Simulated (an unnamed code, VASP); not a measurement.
# Two plane-wave programs on ScAl3N4

```xyz
16
Lattice="6.4804 -0.0158 0.0000 -3.2538 5.6358 0.0000 0.0000 0.0000 5.0528" Properties=species:S:1:pos:R:3 pbc="T T T"
Al    1.6373    0.9210    2.5236
Al   -1.6163    4.7026   -0.0224
Al   -0.0106    3.7753    2.5236
Al    3.2161    1.8811   -0.0028
Al    1.6102    4.6626   -0.0028
Al    3.2159    3.7353    2.5040
Sc    0.0480    1.9063   -0.0445
Sc    4.8054    0.8958    2.4819
N     0.0715    1.9199    2.0870
N     1.7342    0.8664    4.4220
N    -1.6400    4.6889    1.9149
N    -0.0095    3.8865    4.4220
N     3.1193    1.9358    1.8956
N     4.7819    0.8822    4.6134
N     1.6092    4.5514    1.8956
N     3.2396    3.7490    4.4413
```

Alike in both runs: task relaxation of the atoms; functional PBE; k mesh 4 × 4 × 5; no spin polarisation.

|  | VASP | unnamed code |
| --- | --- | --- |
| version | VASP 6.6.1 | unnamed code |
| potentials or method | VASP PAW PBE potentials, release 64 (Al, Sc_sv, N) | scalar-relativistic, plane waves, PAW |
| plane-wave cutoff (eV) | 520 | 420 |
| occupations | gaussian, width 0.01 eV | fixed |
| valence electrons in the cell | 80 | 80 |

```csv
,VASP,unnamed code,unnamed code less VASP
"gap on the k mesh at the Fermi level, each at its own relaxed structure (eV)",3.68,3.71,+0.026
```

The unnamed code's warnings: stress scf threshold loose.

How long it took:

- unnamed code: 17 s of wall time on 4 threads of an Intel Xeon Platinum 8488C (Sapphire Rapids), started by `dft run input.yaml --threads 4 --pin off --max-ram 12288MiB --backend cpu --events-out ev --progress --plain --runs-dir out`.

Each time is that of a single run on a host shared with other jobs, which can slow it. The unnamed code's time covers its whole relaxation, of 2 steps. The unnamed code was a development build. These times show the scale of the cost.
